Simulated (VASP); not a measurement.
# ZnO5 (F-43m) in VASP: relaxation of cell and atoms with PBE

Aim: the relaxation of cell and atoms of ZnO5 with PBE.

Program: VASP 6.6.1. These are calculated values, not measurements. Logs are shortened: lines on timing, memory, paths and dates and some standing lists are left out, and cuts for length are marked.

### Step 1. The cell of the first run

Symmetry: F-43m, No. 216, cubic system. Conventional cell: a = 6.160 Å, b = 6.160 Å, c = 6.160 Å, α = 90.00°, β = 90.00°, γ = 90.00°. Within 3.4 Å of Zn (site symmetry -43m) lie 16 O at 2.55 to 2.67 Å. Within 3.4 Å of O (site symmetry -43m) lie 12 O at 2.55 Å and 4 Zn at 2.67 Å. Within 2.9 Å of O (site symmetry 3m) lie 9 O at 2.18 to 2.55 Å and 3 Zn at 2.55 Å.

The cell was generated, and may not be a known phase.

### Step 2. Relaxation of cell and atoms, PBE, collinear spin, ferromagnetic start

Contents of INCAR:

```
PREC = Accurate
ENCUT = 600
EDIFF = 1E-7
ISMEAR = 0
SIGMA = 0.1
LREAL = False
LASPH = True
NELM = 200
ALGO = Normal
ISIF = 3
LWAVE = False
LCHARG = False
ISPIN = 2
MAGMOM = 0 1 1 1 1 1
LORBIT = 11
GGA = PE
IBRION = 2
NSW = 90
EDIFFG = -0.04
GGA_COMPAT = False
NELMIN = 4
```

Contents of KPOINTS:

```
regular mesh
0
Gamma
  6 6 6
```

Contents of POSCAR:

```
ZnO5
1.0
    0.0000000000      3.0801660000      3.0801660000
    3.0801660000      0.0000000000      3.0801660000
    3.0801660000      3.0801660000      0.0000000000
Zn O
1 5
Direct
    0.0000000000      0.0000000000      0.0000000000
    0.2500000000      0.2500000000      0.2500000000
    0.1250000000      0.6250000000      0.6250000000
    0.6250000000      0.6250000000      0.6250000000
    0.6250000000      0.1250000000      0.6250000000
    0.6250000000      0.6250000000      0.1250000000
```

Potentials or basis: VASP PAW PBE potentials, release 64 (Zn, O).

Launch:

```bash
> cat potpaw_PBE.64/Zn/POTCAR potpaw_PBE.64/O/POTCAR > POTCAR
> mpirun -np 1 vasp_std > vasp.out
```

OUTCAR:

```text
PREC = Accurate
   ENCUT = 600
   EDIFF = 1E-7
   ISMEAR = 0
   LREAL = False
   LASPH = True
   NELM = 200
   ISIF = 3
   ISPIN = 2
   LORBIT = 11
   GGA = PE
   IBRION = 2
   NSW = 90
   EDIFFG = -0.04
   NELMIN = 4

 ion  position               nearest neighbor table
   1  0.000  0.000  0.000-
   2  0.250  0.250  0.250-
   3  0.125  0.625  0.625-
   4  0.625  0.625  0.625-
   5  0.625  0.125  0.625-
   6  0.625  0.625  0.125-

  LATTYP: Found a face centered cubic cell.
 ALAT       =     6.1603320000

  Lattice vectors:

 A1 = (   0.0000000000,   3.0801660000,   3.0801660000)
 A2 = (   3.0801660000,   0.0000000000,   3.0801660000)
 A3 = (   3.0801660000,   3.0801660000,   0.0000000000)

Analysis of symmetry for initial positions (statically):
=====================================================================
 Subroutine PRICEL returns:
 Original cell was already a primitive cell.

 Routine SETGRP: Setting up the symmetry group for a
 face centered cubic supercell.

 Subroutine GETGRP returns: Found 24 space group operations
 (whereof 24 operations were pure point group operations)
 out of a pool of 48 trial point group operations.

The static configuration has the point symmetry T_d .

Analysis of symmetry for dynamics (positions and initial velocities):
=====================================================================
 Subroutine PRICEL returns:
 Original cell was already a primitive cell.

 Routine SETGRP: Setting up the symmetry group for a
 face centered cubic supercell.

 Subroutine GETGRP returns: Found 24 space group operations
 (whereof 24 operations were pure point group operations)
 out of a pool of 48 trial point group operations.

The dynamic configuration has the point symmetry T_d .

Analysis of structural, dynamic, and magnetic symmetry:
=====================================================================
 Subroutine PRICEL returns:
 Original cell was already a primitive cell.

 Routine SETGRP: Setting up the symmetry group for a
 face centered cubic supercell.

 Subroutine GETGRP returns: Found 24 space group operations
 (whereof 24 operations were pure point group operations)
 out of a pool of 48 trial point group operations.

The overall configuration has the point symmetry T_d .

 Subroutine INISYM returns: Found 24 space group operations
 (whereof 24 operations are pure point group operations),
 and found     1 'primitive' translations

----------------------------------------------------------------------------------------

                                     Primitive cell

  volume of cell :      58.4457

  direct lattice vectors                    reciprocal lattice vectors
     0.000000000  3.080166000  3.080166000    -0.162328913  0.162328913  0.162328913
     3.080166000  0.000000000  3.080166000     0.162328913 -0.162328913  0.162328913
     3.080166000  3.080166000  0.000000000     0.162328913  0.162328913 -0.162328913

  length of vectors
     4.356012532  4.356012532  4.356012532     0.281161926  0.281161926  0.281161926

  position of ions in fractional coordinates (direct lattice)
     0.000000000  0.000000000  0.000000000
     0.250000000  0.250000000  0.250000000
     0.125000000  0.625000000  0.625000000
     0.625000000  0.625000000  0.625000000
     0.625000000  0.125000000  0.625000000
     0.625000000  0.625000000  0.125000000

  ion indices of the primitive-cell ions
   primitive index   ion index
                 1           1
                 2           2
                 3           3
                 4           4
                 5           5
                 6           6

----------------------------------------------------------------------------------------

 KPOINTS: regular mesh

Automatic generation of k-mesh.
 Grid dimensions read from file:
 generate k-points for:    6    6    6

 Generating k-lattice:

  Cartesian coordinates                     Fractional coordinates (reciprocal lattice)
    -0.027054819  0.027054819  0.027054819     0.166666667  0.000000000  0.000000000
[... 57 lines left out ...]
   ISYM   =      2    0-nonsym 1-usesym 2-fastsym
   POTIM  = 0.5000    time-step for ionic-motion
   TEBEG  =    0.0;   TEEND  =   0.0 temperature during run
   PSTRESS=    0.0 pullay stress
   NELECT =      42.0000    total number of electrons
   NUPDOWN=      -1.0000    fix difference up-down
   EMIN   =  10.00;   EMAX   =-10.00  energy-range for DOS
   EFERMI =   0.00;   METHOD = LEGACY
   ISMEAR =     0;   SIGMA  =   0.10  broadening in eV -4-tet -1-fermi 0-gaus
   EFERMI_NEDOS =   21; number of points for ismear=-14 and -15
   IALGO  =     38    algorithm
   IMIX   =      4    mixing-type and parameters
     AMIX     =   0.40;   BMIX     =  1.00
     AMIX_MAG =   1.60;   BMIX_MAG =  1.00
  volume/ion in A,a.u.               =       9.74        65.74
  Fermi-wavevector in a.u.,A,eV,Ry     =   1.466360  2.771018 29.255388  2.150210
  Thomas-Fermi vector in A             =   2.582106
   LORBIT       =     11    0 simple, 1 ext, 2 COOP (PROOUT), +10 PAW based schemes
   GGA     = PE    functional components
   LHFCALC =     F    Hartree Fock is set to
   AEXX    =    0.0000 exact exchange contribution
   IVDW    =     0    specifies the selected vdW correction
   LEPSILON=     F    determine dielectric tensor
   LRPA    =     F    only Hartree local field effects (RPA)
 conjugate gradient relaxation of ions
 spin polarized calculation
 Gauss-broadening in eV      SIGMA  =   0.10
  energy-cutoff  :      600.00
  volume of cell :       58.45
 maximum number of plane-waves:      1964
   NGX = 17   NGY = 17   NGZ = 17

--------------------------------------- Ionic step        1  -------------------------------------------

 number of electron      42.0000000 magnetization       3.7899313

 Free energy of the ion-electron system (eV)
  ---------------------------------------------------
  ext. energy  EPLUGINS =         0.00000000
  ---------------------------------------------------
  free energy    TOTEN  =       -17.62176164 eV

  energy without entropy =      -17.60660234  energy(sigma->0) =      -17.61418199

------------------------ aborting loop because EDIFF is reached ----------------------------------------

  FORCE on cell =-STRESS in cart. coord.  units (eV):
  Direction    XX          YY          ZZ          XY          YZ          ZX
  --------------------------------------------------------------------------------------
  -------------------------------------------------------------------------------------
  Total       -1.8926126     -1.8926126     -1.8926126     -0.0000000     -0.0000000      0.0000000
  in kB      -51.8823873    -51.8823873    -51.8823873     -0.0000000     -0.0000000      0.0000000
  external PRESSURE =     -51.8823873 kB  Pullay stress =       0.0000000 kB

 VOLUME and BASIS-vectors are now :
 -----------------------------------------------------------------------------
  energy-cutoff  :      600.00
  volume of cell :       58.45
      direct lattice vectors                 reciprocal lattice vectors
     0.000000000  3.080166000  3.080166000    -0.162328913  0.162328913  0.162328913
     3.080166000  0.000000000  3.080166000     0.162328913 -0.162328913  0.162328913
     3.080166000  3.080166000  0.000000000     0.162328913  0.162328913 -0.162328913

 POSITION                                       TOTAL-FORCE (eV/Angst)
 -----------------------------------------------------------------------------------
      0.00000      0.00000      0.00000         0.000000      0.000000      0.000000
      1.54008      1.54008      1.54008         0.000000      0.000000      0.000000
      3.85021      2.31012      2.31012        -0.004499      0.004499      0.004499
      3.85021      3.85021      3.85021        -0.004499     -0.004499     -0.004499
      2.31012      3.85021      2.31012         0.004499     -0.004499      0.004499
      2.31012      2.31012      3.85021         0.004499      0.004499     -0.004499
 -----------------------------------------------------------------------------------
    total drift:                               -0.000000     -0.000000     -0.000001

  FREE ENERGIE OF THE ION-ELECTRON SYSTEM (eV)
  ---------------------------------------------------
  free  energy   TOTEN  =       -17.6217616428 eV

  energy  without entropy=      -17.6066023426  energy(sigma->0) =      -17.61418199

--------------------------------------- Ionic step        2  -------------------------------------------

 number of electron      41.9999990 magnetization       3.6832604

 Free energy of the ion-electron system (eV)
  ---------------------------------------------------
  ext. energy  EPLUGINS =         0.00000000
  ---------------------------------------------------
  free energy    TOTEN  =       -17.66934610 eV

  energy without entropy =      -17.65379694  energy(sigma->0) =      -17.66157152

 E-fermi :   2.0004     XC(G=0): -11.6952

 val. band max:        1.9833921183   @ k =  -0.3333   0.5000   0.1667
 cond. band min:       2.0371365229   @ k =   0.5000   0.1667   0.0000
 fundamental gap:      0.0537444046
 Fermi energy:         2.0003736429

 spin component 1

 k-point     1 :       0.0000    0.0000    0.0000
  band No.  band energies     occupation
      1     -18.9124      1.00000
      2     -15.3871      1.00000
      3     -14.5512      1.00000
      4     -14.5512      1.00000
      5     -14.5512      1.00000
      6      -5.3992      1.00000
[... 485 lines left out ...]
     27      11.7163      0.00000
     28      12.5074      0.00000
 Fermi energy:         2.0003736429

 spin component 2

 k-point     1 :       0.0000    0.0000    0.0000
  band No.  band energies     occupation
      1     -18.0260      1.00000
      2     -13.5464      1.00000
      3     -13.5464      1.00000
      4     -13.5464      1.00000
      5     -12.9614      1.00000
      6      -5.1588      1.00000
[... 485 lines left out ...]
     27      11.8610      0.00000
     28      12.7385      0.00000

------------------------ aborting loop because EDIFF is reached ----------------------------------------

  FORCE on cell =-STRESS in cart. coord.  units (eV):
  Direction    XX          YY          ZZ          XY          YZ          ZX
  --------------------------------------------------------------------------------------
  -------------------------------------------------------------------------------------
  Total       -0.1510080     -0.1510080     -0.1510080      0.0000000      0.0000000      0.0000000
  in kB       -4.3344812     -4.3344812     -4.3344812      0.0000000      0.0000000      0.0000000
  external PRESSURE =      -4.3344812 kB  Pullay stress =       0.0000000 kB

 VOLUME and BASIS-vectors are now :
 -----------------------------------------------------------------------------
  energy-cutoff  :      600.00
  volume of cell :       55.82
      direct lattice vectors                 reciprocal lattice vectors
    -0.000000000  3.033293750  3.033293750    -0.164837316  0.164837316  0.164837316
     3.033293750  0.000000000  3.033293750     0.164837316 -0.164837316  0.164837316
     3.033293750  3.033293750  0.000000000     0.164837316  0.164837316 -0.164837316

 POSITION                                       TOTAL-FORCE (eV/Angst)
 -----------------------------------------------------------------------------------
     -0.00000      3.03329      3.03329        -0.000000     -0.000000      0.000000
      1.51665      1.51665      1.51665        -0.000000     -0.000000      0.000000
      3.79140      2.27518      2.27518        -0.006611      0.006611      0.006611
      3.79140      3.79140      3.79140        -0.006611     -0.006611     -0.006611
      2.27518      3.79140      2.27518         0.006611     -0.006611      0.006611
      2.27518      2.27518      3.79140         0.006611      0.006611     -0.006611
 -----------------------------------------------------------------------------------
    total drift:                                0.000000      0.000000     -0.000001

  FREE ENERGIE OF THE ION-ELECTRON SYSTEM (eV)
  ---------------------------------------------------
  free  energy   TOTEN  =       -17.6693461035 eV

  energy  without entropy=      -17.6537969415  energy(sigma->0) =      -17.66157152

 reached required accuracy - stopping structural energy minimisation

 total charge

# of ion       s       p       d       tot
------------------------------------------
    1        0.293   0.192   9.841  10.325
    2        1.625   3.037   0.000   4.662
    3        1.650   3.006   0.000   4.656
    4        1.650   3.006   0.000   4.656
    5        1.650   3.006   0.000   4.656
    6        1.650   3.006   0.000   4.656
--------------------------------------------------
tot          8.518  15.252   9.841  33.610

 magnetization (x)

# of ion       s       p       d       tot
------------------------------------------
    1       -0.052  -0.019   0.017  -0.054
    2        0.012   1.264   0.000   1.276
    3        0.004   0.498   0.000   0.502
    4        0.004   0.498   0.000   0.502
    5        0.004   0.498   0.000   0.502
    6        0.004   0.498   0.000   0.502
--------------------------------------------------
tot         -0.026   3.237   0.017   3.228
```

It took 4.7 min on 1 thread of Oxide Virtual Turin-like, shared host; peak memory 0.23 GiB.

Results:

- Free energy: -17.6693 eV
- Relaxed volume: 9.30 Å³/atom
- Relaxed cell: a = 4.290 Å, b = 4.290 Å, c = 4.290 Å, α = 60.00°, β = 60.00°, γ = 60.00°
- Space group after relaxing (to 0.1 Å): F-43m (No. 216)
- Energy gained by relaxing: 7.9 meV/atom
- Ionic steps: 2
- Pressure after relaxing: -0.4 GPa
- Net moment: 3.68 μB per cell
- Site moments: Zn -0.05; O +1.28, +0.50 (each value once) μB
- Valence electrons inside the program's atomic spheres: Zn 10.32; O 4.66

The path:
```
step  energy change (eV)  largest force (eV/Å)  pressure (GPa)  volume (Å³)
   1              0.0000                0.0078           -5.19        58.45
   2             -0.0476                0.0115           -0.43        55.82
```

Final structure:
```cif
data_structure
_symmetry_space_group_name_H-M 'P 1'
_symmetry_Int_Tables_number 1
_cell_length_a 4.2897
_cell_length_b 4.2897
_cell_length_c 4.2897
_cell_angle_alpha 60.000
_cell_angle_beta 60.000
_cell_angle_gamma 60.000
_cell_volume 55.82
loop_
_atom_site_label
_atom_site_type_symbol
_atom_site_fract_x
_atom_site_fract_y
_atom_site_fract_z
_atom_site_occupancy
Zn1 Zn 0.00000 0.00000 0.00000 1
O1 O 0.25000 0.25000 0.25000 1
O2 O 0.12511 0.62496 0.62496 1
O3 O 0.62496 0.62496 0.62496 1
O4 O 0.62496 0.12511 0.62496 1
O5 O 0.62496 0.62496 0.12511 1
```

Levels at points of the mesh, in eV from the Fermi level:
Spin up:
| k point | band 20 | band 21 | band 22 | band 23 | band 24 | band 25 | band 26 | band 27 |
| --- | --- | --- | --- | --- | --- | --- | --- | --- |
| (0.00, 0.00, 0.00) | -0.04 | -0.04 | -0.04 | 1.24 | 1.24 | 1.24 | 1.70 | 9.58 |
| (0.50, 0.00, 0.00) | -1.91 | -1.26 | -1.26 | -0.02 | 1.11 | 1.11 | 3.44 | 9.30 |
| (0.50, 0.50, 0.00) | -1.86 | -1.63 | -1.30 | -1.30 | 0.88 | 0.88 | 4.03 | 9.66 |
Spin down:
```
           k point  band 17  band 18  band 19  band 20  band 21  band 22
(0.00, 0.00, 0.00)    -0.38    -0.38    -0.38     1.37     1.37     1.37
(0.50, 0.00, 0.00)    -1.56    -1.10    -1.10    -0.41     0.77     0.77
(0.50, 0.50, 0.00)    -1.14    -1.14    -0.91    -0.67     0.40     0.80
```
